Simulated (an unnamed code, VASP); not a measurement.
# One calculation of Si2Ag, two programs

```
Si Ag
1.0
     4.11715   -4.11809    0.00000
     4.11715    4.11809    0.00000
     0.00000    0.00000    4.40552
Si Ag
4 2
Direct
  0.00002 0.28690 0.50000
  0.99998 0.71310 0.50000
  0.28690 0.00002 0.50000
  0.71310 0.99998 0.50000
  0.00000 0.50000 0.00000
  0.50000 0.00000 0.00000
```

Alike in both runs: functional PBE; k mesh 8 × 8 × 8; occupations gaussian, width 0.1 eV; no spin polarisation.

The unnamed code relaxed the structure, and its values are those at the end. VASP's run is a single point on that final structure, the one shown.

|  | VASP | unnamed code |
| --- | --- | --- |
| version | VASP 6.6.1 | unnamed code |
| potentials or method | VASP PAW PBE potentials, release 64 (Si, Ag) | scalar-relativistic, plane waves, PAW |
| plane-wave cutoff (eV) | 520 | 420 |
| valence electrons in the cell | 38 | 54 |

```csv
,VASP,unnamed code,unnamed code less VASP
gap on the k mesh at the Fermi level (eV),none,none,-
pressure (GPa),0.0,0.0,+0.01
```

A gap of «none» marks a metal or a gap that the smearing closes. VASP's potentials hold 38 valence electrons a cell and the unnamed code's 54, so a difference there can come from the potentials and not from the codes.

How long it took:

|  | unnamed code | VASP |
| --- | --- | --- |
| wall time | 273 s | not given |
| run on | 1 thread | 1 core |
| processor | Arm Neoverse V1 | virtual AMD Turin |
| launch command | `dft run input.yaml --threads 1 --pin off --max-ram 2560MiB --backend cpu --events-out ev --progress --plain --runs-dir out` | `mpirun -np 1 vasp_std > vasp.out` |

Each run was timed once on a host shared with other jobs, which can slow it. The unnamed code's time covers its whole relaxation, of 9 steps. The unnamed code was a development build. These times show the scale of the cost.
